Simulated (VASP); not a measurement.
# CoPtO2 (R-3m) in VASP: single point with PBEsol

Aim: the single point of CoPtO2 with PBEsol.

All numbers are computed with VASP 6.6.1; they aren't measurements. Logs are shortened: lines on timing, memory, paths and dates and some standing lists are left out, and cuts for length are marked.

### 1 The cell of the first run

Symmetry: R-3m, No. 166, trigonal system. Conventional cell: a = 2.810 Å, b = 2.810 Å, c = 17.697 Å, α = 90.00°, β = 90.00°, γ = 120.00°. Co (site symmetry -3m) has 6 O at 1.89 Å within 2.5 Å. Pt (site symmetry -3m) has 2 O at 1.99 Å within 2.6 Å. Within 2.5 Å of O (site symmetry 3m) lie 3 Co at 1.89 Å and 1 Pt at 1.99 Å.

### 2 Single point, PBEsol

File INCAR:

```
SYSTEM = CoPtO2
  PREC = Accurate
  ENCUT = 520
  EDIFF = 1E-7
  ISMEAR = 0
  SIGMA = 0.1
  LREAL = .False.
  LASPH = .True.
  NELM = 80
  ALGO = Normal
  ISIF = 2
  LWAVE = .False.
  LCHARG = .True.
  GGA = PS
  LELF = .True.
  LVHAR = .True.
  NBANDS = 24
  ISYM = 0
```

File KPOINTS:

```
regular mesh
0
Gamma
  13 6 14
  0 0 0
```

File POSCAR:

```
CoPtO2
1.0
    2.8101831222      0.0000000000      0.0000000000
   -1.4050915611      5.9543932324      0.0000000000
    1.4050915611      0.3315673349      2.4109977162
Co Pt O
1 1 2
Direct
    0.0000000000      0.5000000000      0.5000000000
    0.0000000000      0.0000000000      0.0000000000
    0.2244734585      0.3367101878      0.8877632707
    0.7755265415      0.6632898122      0.1122367293
```

Potentials or basis: VASP PAW PBE potentials, release 64 (Co, Pt, O).

The run is started by

```sh
> cat potpaw_PBE.64/Co/POTCAR potpaw_PBE.64/Pt/POTCAR potpaw_PBE.64/O/POTCAR > POTCAR
> mpirun -np 1 vasp_std > vasp.out
```

OUTCAR:

```text
SYSTEM = CoPtO2
   PREC = Accurate
   ENCUT = 520
   EDIFF = 1E-7
   ISMEAR = 0
   LREAL = .False.
   LASPH = .True.
   NELM = 80
   ISIF = 2
   GGA = PS
   ISYM = 0

 ion  position               nearest neighbor table
   1  0.000  0.500  0.500-   3 1.89   4 1.89   4 1.89   3 1.89   4 1.89   3 1.89
   2  0.000  0.000  0.000-   3 1.99   4 1.99
   3  0.224  0.337  0.888-   1 1.89   1 1.89   1 1.89   2 1.99
   4  0.776  0.663  0.112-   1 1.89   1 1.89   1 1.89   2 1.99

IMPORTANT INFORMATION: All symmetrisations will be switched off!
NOSYMM: (Re-)initialisation of all symmetry stuff for point group C_1.

----------------------------------------------------------------------------------------

                                     Primitive cell

  volume of cell :      40.3431

  direct lattice vectors                    reciprocal lattice vectors
     2.810183122  0.000000000  0.000000000     0.355848696  0.083971612 -0.218931043
    -1.405091561  5.954393232  0.000000000     0.000000000  0.167943225 -0.023096035
     1.405091561  0.331567335  2.410997716     0.000000000  0.000000000  0.414766050

  length of vectors
     2.810183122  6.117931110  2.810183122     0.426157632  0.169523902  0.414766050

  position of ions in fractional coordinates (direct lattice)
     0.000000000  0.500000000  0.500000000
     0.000000000  0.000000000  0.000000000
     0.224473459  0.336710188  0.887763271
     0.775526541  0.663289812  0.112236729

  ion indices of the primitive-cell ions
   primitive index   ion index
                 1           1
                 2           2
                 3           3
                 4           4

----------------------------------------------------------------------------------------

 KPOINTS: regular mesh

Automatic generation of k-mesh.
 Grid dimensions read from file:
 generate k-points for:   13    6   14

 Generating k-lattice:

  Cartesian coordinates                     Fractional coordinates (reciprocal lattice)
     0.027372977  0.006459355 -0.016840849     0.076923077  0.000000000  0.000000000
     0.000000000  0.027990537 -0.003849339     0.000000000  0.166666667  0.000000000
     0.000000000  0.000000000  0.029626146     0.000000000  0.000000000  0.071428571

  Length of vectors
     0.032781356  0.028253984  0.029626146

  Shift w.r.t. Gamma in fractional coordinates (k-lattice)
     0.000000000  0.000000000  0.000000000

 -----------------------------------------------------------------------------
[... 68 lines left out ...]
   LASPH  =      T    aspherical Exc in radial PAW
   ENCUT  =  520.0 eV  38.22 Ry    6.18 a.u.   5.23 11.38  5.23*2*pi/ulx,y,z
   NELM   =     80;   NELMIN=  2; NELMDL= -5     # of ELM steps
   EDIFF  = 0.1E-06   stopping-criterion for ELM
   LREAL  =      F    real-space projection
   EDIFFG = 0.1E-05   stopping-criterion for IOM
   NSW    =      0    number of steps for IOM
   IBRION =     -1    ionic relax: 0-MD 1-quasi-New 2-CG
   NFREE  =      0    steps in history (QN), initial steepest desc. (CG)
   ISIF   =      2    stress and relaxation
   ISYM   =      0    0-nonsym 1-usesym 2-fastsym
   POTIM  = 0.5000    time-step for ionic-motion
   TEBEG  =    0.0;   TEEND  =   0.0 temperature during run
   PSTRESS=    0.0 pullay stress
   NELECT =      31.0000    total number of electrons
   NUPDOWN=      -1.0000    fix difference up-down
   EMIN   =  10.00;   EMAX   =-10.00  energy-range for DOS
   EFERMI =   0.00;   METHOD = LEGACY
   ISMEAR =     0;   SIGMA  =   0.10  broadening in eV -4-tet -1-fermi 0-gaus
   EFERMI_NEDOS =   21; number of points for ismear=-14 and -15
   IALGO  =     38    algorithm
   IMIX   =      4    mixing-type and parameters
     AMIX     =   0.40;   BMIX     =  1.00
     AMIX_MAG =   1.60;   BMIX_MAG =  1.00
  volume/ion in A,a.u.               =      10.09        68.06
  Fermi-wavevector in a.u.,A,eV,Ry     =   1.499475  2.833596 30.591663  2.248424
  Thomas-Fermi vector in A             =   2.611100
   LORBIT       =      0    0 simple, 1 ext, 2 COOP (PROOUT), +10 PAW based schemes
   GGA     = PS    functional components
   LHFCALC =     F    Hartree Fock is set to
   AEXX    =    0.0000 exact exchange contribution
   IVDW    =     0    specifies the selected vdW correction
   LEPSILON=     F    determine dielectric tensor
   LRPA    =     F    only Hartree local field effects (RPA)
 non-spin polarized calculation
 Gauss-broadening in eV      SIGMA  =   0.10
  energy-cutoff  :      520.00
  volume of cell :       40.34
 maximum number of plane-waves:      1100
 NGX is ok and might be reduce to    24
   NGX = 11   NGY = 23   NGZ = 11

 number of electron      30.9999998 magnetization

 Free energy of the ion-electron system (eV)
  ---------------------------------------------------
  ext. energy  EPLUGINS =         0.00000000
  ---------------------------------------------------
  free energy    TOTEN  =       -28.75029117 eV

  energy without entropy =      -28.74819206  energy(sigma->0) =      -28.74924161

 E-fermi :   8.9204     XC(G=0): -13.0320

 val. band max:        8.8716395500   @ k =  -0.4615   0.1667   0.0000
 cond. band min:       8.9240093389   @ k =   0.0000   0.5000   0.4286
 fundamental gap:      0.0523697889
 Fermi energy:         8.9204375299

 k-point     1 :       0.0000    0.0000    0.0000
  band No.  band energies     occupation
      1     -12.8949      2.00000
      2     -10.8871      2.00000
      3      -1.0763      2.00000
      4       1.6171      2.00000
      5       2.1438      2.00000
      6       2.1447      2.00000
[... 637 lines left out ...]
     23      22.6468      0.00000
     24      23.6587      0.00000

 [... further k-points ...]
[... 5 lines left out ...]
  --------------------------------------------------------------------------------------
  -------------------------------------------------------------------------------------
  Total        0.1161101      0.1470178     -0.1393133     -0.0078764     -0.0368375     -0.0461894
  in kB        4.6111745      5.8386395     -5.5326628     -0.3128033     -1.4629562     -1.8343586
  external PRESSURE =       1.6390504 kB  Pullay stress =       0.0000000 kB

 VOLUME and BASIS-vectors are now :
 -----------------------------------------------------------------------------
  energy-cutoff  :      520.00
  volume of cell :       40.34
      direct lattice vectors                 reciprocal lattice vectors
     2.810183122  0.000000000  0.000000000     0.355848696  0.083971612 -0.218931043
    -1.405091561  5.954393232  0.000000000     0.000000000  0.167943225 -0.023096035
     1.405091561  0.331567335  2.410997716     0.000000000  0.000000000  0.414766050

 POSITION                                       TOTAL-FORCE (eV/Angst)
 -----------------------------------------------------------------------------------
      0.00000      3.14298      1.20550        -0.000000     -0.000015      0.000002
      0.00000      0.00000      0.00000        -0.000000     -0.000006      0.000001
      1.40509      2.29926      2.14040         0.000540      0.001409     -0.001523
      1.40509      3.98670      0.27060        -0.000540     -0.001389      0.001520
 -----------------------------------------------------------------------------------
    total drift:                                0.000001     -0.000006     -0.000001

  FREE ENERGIE OF THE ION-ELECTRON SYSTEM (eV)
  ---------------------------------------------------
  free  energy   TOTEN  =       -28.7502911654 eV

  energy  without entropy=      -28.7481920642  energy(sigma->0) =      -28.74924161
```

OSZICAR:

```text
N       E                     dE             d eps       ncg     rms          rms(c)
DAV:   1     0.234196078187E+03    0.23420E+03   -0.15069E+04 26792   0.143E+03
DAV:   2    -0.160857653212E+02   -0.25028E+03   -0.22467E+03 28432   0.343E+02
DAV:   3    -0.333872350273E+02   -0.17301E+02   -0.16823E+02 32408   0.101E+02
DAV:   4    -0.336429488539E+02   -0.25571E+00   -0.25553E+00 30072   0.124E+01
DAV:   5    -0.336487675425E+02   -0.58187E-02   -0.58184E-02 33552   0.190E+00    0.282E+01
DAV:   6    -0.349538547287E+02   -0.13051E+01   -0.25196E+01 31032   0.936E+01    0.348E+01
DAV:   7    -0.299971757227E+02    0.49567E+01   -0.24310E+01 34128   0.123E+02    0.188E+01
DAV:   8    -0.287786442976E+02    0.12185E+01   -0.53738E+00 37664   0.220E+01    0.566E+00
DAV:   9    -0.287561962961E+02    0.22448E-01   -0.30464E-01 30296   0.517E+00    0.182E+00
DAV:  10    -0.287532487293E+02    0.29476E-02   -0.10688E-02 40968   0.105E+00    0.784E-01
DAV:  11    -0.287512129605E+02    0.20358E-02   -0.25852E-03 41328   0.793E-01    0.404E-01
DAV:  12    -0.287503542520E+02    0.85871E-03   -0.10236E-03 38728   0.607E-01    0.123E-01
DAV:  13    -0.287502959839E+02    0.58268E-04   -0.35697E-04 40320   0.227E-01    0.403E-02
DAV:  14    -0.287503011542E+02   -0.51702E-05   -0.66467E-05 36864   0.110E-01    0.429E-02
DAV:  15    -0.287502920141E+02    0.91401E-05   -0.10034E-05 36400   0.518E-02    0.118E-02
DAV:  16    -0.287502911111E+02    0.90301E-06   -0.31956E-06 37592   0.268E-02    0.228E-03
DAV:  17    -0.287502911654E+02   -0.54339E-07   -0.36200E-07 27816   0.482E-03
   1 F= -.28750291E+02 E0= -.28749242E+02  d E =-.209910E-02
```

Wall time 3.8 min (1 thread of Intel Xeon 6975P-C (Granite Rapids), shared host); peak memory 0.61 GiB.

Results:

```yaml
Free_energy: -28.7503 eV
Pressure: 0.2 GPa
```

Forces in eV/Å, atoms in the order of the input:
```
Co   0.000  0.000  0.000
Pt   0.000  0.000  0.000
O    0.001  0.001 -0.002
O   -0.001 -0.001  0.002
```

Stress tensor (GPa, compression positive):
```
 0.46 -0.03 -0.18
-0.03  0.58 -0.15
-0.18 -0.15 -0.55
```

Caveat: the PAW data sets were made with another functional, which shifts forces and pressure a little; spin-orbit coupling is left out, which moves the levels of the heavy elements; an odd number of electrons without spin polarisation forces a metal; a magnetic or distorted state may lie lower; the run has no spin polarisation; semilocal functionals often make such compounds metallic where correlation or magnetic order opens a gap, which also shifts bond lengths.
